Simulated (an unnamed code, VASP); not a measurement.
**Ti: VASP beside the unnamed code**

The input INCAR:

```
SYSTEM = Ti
PREC = Accurate ; ENCUT = 520
EDIFF = 1E-7 ; ISMEAR = 0
SIGMA = 0.15 ; LREAL = .False.
LASPH = .True. ; NELM = 60
ALGO = Fast ; ISIF = 2
LWAVE = .False. ; LCHARG = .False.
NBANDS = 12
```

Contents of KPOINTS:

```
regular mesh
0
Gamma
  20 20 20
  0 0 0
```

File POSCAR:

```
Ti
1.0
    0.0000000000      2.1055620664      2.0005340298
    2.0355433753      0.0000000000      2.0005340298
    2.0355433753      2.1055620664      0.0000000000
Ti
1
Direct
    0.0000000000      0.0000000000      0.0000000000
```

Input for the unnamed code:

```yaml
crystal:
  lattice:
    - [0.0, 2.1055620664, 2.0005340298]
    - [2.0355433753, 0.0, 2.0005340298]
    - [2.0355433753, 2.1055620664, 0.0]
  atoms:
    - { symbol: Ti, position: [0.0, 0.0, 0.0] }
basis:
  ecutwfc: 520.0
kpoints:
  mp_grid: { grid: [20, 20, 20] }
hamiltonian:
  xc: lda
  pseudopotentials: { kind: paw, paw: { folder: soft_1 } }
scf:
  occupations: { method: gaussian, width: 0.15 }
output:
  forces: true
  stress: true
  eigenvalues: true
```

Change from the starting cell: normal strain along x +0.0175, normal strain along y +0.0525.

Alike in both runs: task single point; functional LDA; k mesh 20 × 20 × 20; occupations gaussian, width 0.15 eV; no spin polarisation.

|  | VASP | unnamed code |
| --- | --- | --- |
| version | VASP 6.6.1 | unnamed code |
| potentials or method | VASP PAW LDA potentials, release 64 (Ti_sv), cutoff 520 eV | scalar-relativistic, plane waves, PAW |
| valence electrons in the cell | 12 | 12 |

The unnamed code gave:

- gap on the k mesh at the Fermi level (eV): none
- pressure (GPa): -7.4
- traceless stress, the component that is largest in VASP (GPa): -0.89

Estimate VASP's values.

gap on the k mesh at the Fermi level (eV): none; pressure (GPa): -7.5; traceless stress, the component that is largest in VASP (GPa): -0.89.

LDA's correlation is that of Perdew and Zunger in VASP and of Perdew and Wang (1992) in the unnamed code. A gap of «none» marks a metal or a gap that the smearing closes.

Run times:

- unnamed code: 5.6 s of wall time on 1 thread of an AMD EPYC 9R45 (Zen 5), started by `dft run input.yaml --threads 1 --pin off --max-ram 2048MiB --backend cpu --events-out ev --progress --plain --runs-dir out`.

Each time is that of a single run on a shared host, so it is rough. A time includes anything else that the run computed. The unnamed code was a development build. These times show the scale of the cost.
